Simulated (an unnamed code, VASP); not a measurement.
# Two plane-wave programs on Ti7SiO15

```
CELL_PARAMETERS angstrom
4.64354 4.64354 0.00000
-4.64354 4.64354 0.00000
0.00000 0.00000 5.92737
ATOMIC_POSITIONS crystal
Ti 0.99970 0.50962 0.04478
Ti 0.50209 0.99103 0.01804
Ti 0.00005 0.00509 0.28884
Ti 0.01131 0.50855 0.54201
Ti 0.49540 0.95885 0.52229
Ti 0.99787 0.01248 0.78898
Ti 0.50885 0.44680 0.74614
Si 0.51081 0.49712 0.25288
O 0.20116 0.51001 0.24931
O 0.70366 0.99340 0.22426
O 0.99915 0.21386 0.98887
O 0.99652 0.80429 0.97988
O 0.49916 0.31675 0.02524
O 0.29623 0.99141 0.22388
O 0.78658 0.50986 0.24121
O 0.21049 0.51226 0.74934
O 0.69535 0.00612 0.73286
O 0.00211 0.21160 0.48688
O 0.50199 0.68901 0.46056
O 0.99959 0.80337 0.48929
O 0.49910 0.31222 0.46905
O 0.29923 0.00204 0.73366
O 0.79242 0.50600 0.73675
```

Alike in both runs: functional PBE; k mesh 1 × 1 × 1; occupations fermi-dirac, width 0.01 eV; no spin polarisation.

The unnamed code relaxed the structure, and its values are those at the end. VASP's run is a single point on that final structure, the one shown.

```csv
,VASP,unnamed code
version,VASP 6.6.1,unnamed code
potentials or method,"VASP PAW PBE potentials, release 64 (Ti_sv, Si, O_h)",plane-wave PAW DFT
plane-wave cutoff (eV),1000,420
valence electrons in the cell,178,178
```

|  | VASP | unnamed code | unnamed code less VASP |
| --- | --- | --- | --- |
| rms of the force components (eV/Å) | 0.035 | 0.006 | -0.0289 |

Run times:

|  | unnamed code | VASP |
| --- | --- | --- |
| wall time | 13 s | not given |
| run on | 8 threads | 1 core |
| processor | Intel Xeon Platinum 8488C (Sapphire Rapids) | Intel Xeon Platinum 8259CL (Skylake/Cascade Lake) |
| launch command | `dft run input.yaml --threads 8 --pin off --max-ram 19783MiB --backend cpu --events-out ev --progress --plain --runs-dir out` | `mpirun -np 1 vasp_gam > vasp.out` |

Each time is that of a single run on a shared host, so it is rough. The unnamed code's time covers its whole relaxation, of 29 steps. The unnamed code was a development build.
